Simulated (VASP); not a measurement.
Write the native input for VASP 6.6.1 that does the following.

```
Task                   : single point
Functional             : PBE
Potentials or basis    : VASP PAW PBE potentials, release 64 (Cu, N)
Cutoff                 : 600 eV
k mesh                 : 7 × 7 × 7
Occupations            : fermi-dirac, width 0.05 eV
Spin                   : no spin polarisation
Dipole correction      : no
Further INCAR settings : ALGO = Normal; EDIFF = 1e-06; NBANDS = 27
```

The structure of Cu3N lies in POSCAR:

```
Cu3N
1.0
    3.7555477468      0.0000000000      0.0000000000
    0.0000000000      3.7555477468      0.0000000000
    0.0000000000      0.0000000000      3.7555477468
Cu N
3 1
Direct
    0.0000000000      0.0000000000      0.5000000000
    0.0000000000      0.5000000000      0.0000000000
    0.5000000000      0.0000000000      0.0000000000
    0.0000000000      0.0000000000      0.0000000000
```

This cell differs from its parent crystal: volume scaled by 0.96.

One way to write it, as run:

INCAR

```
SYSTEM = Cu3N
PREC = Accurate
ENCUT = 600
EDIFF = 1E-6
ISMEAR = -1
SIGMA = 0.05
LREAL = .False.
LASPH = .True.
NELM = 120
ALGO = Normal
ISIF = 2
LWAVE = .False.
LCHARG = .False.
GGA = PE
NBANDS = 27
GGA_COMPAT = .False.
```

KPOINTS

```
Automatic mesh
0
Gamma
  7 7 7
  0 0 0
```

Potentials or basis: VASP PAW PBE potentials, release 64 (Cu, N).

Run with:

```bash
$ cat potpaw_PBE.64/Cu/POTCAR potpaw_PBE.64/N/POTCAR > POTCAR
$ mpirun -np 1 vasp_std > vasp.out
```

It gave:

```json
{"Pressure": "8.2 GPa", "Band gap on the k mesh": "0.92 eV, indirect (least direct gap 1.31 eV)"}
```

Run time: 49 s on 1 thread of AMD EPYC 7R13 (shared host), peak memory 0.15 GiB.
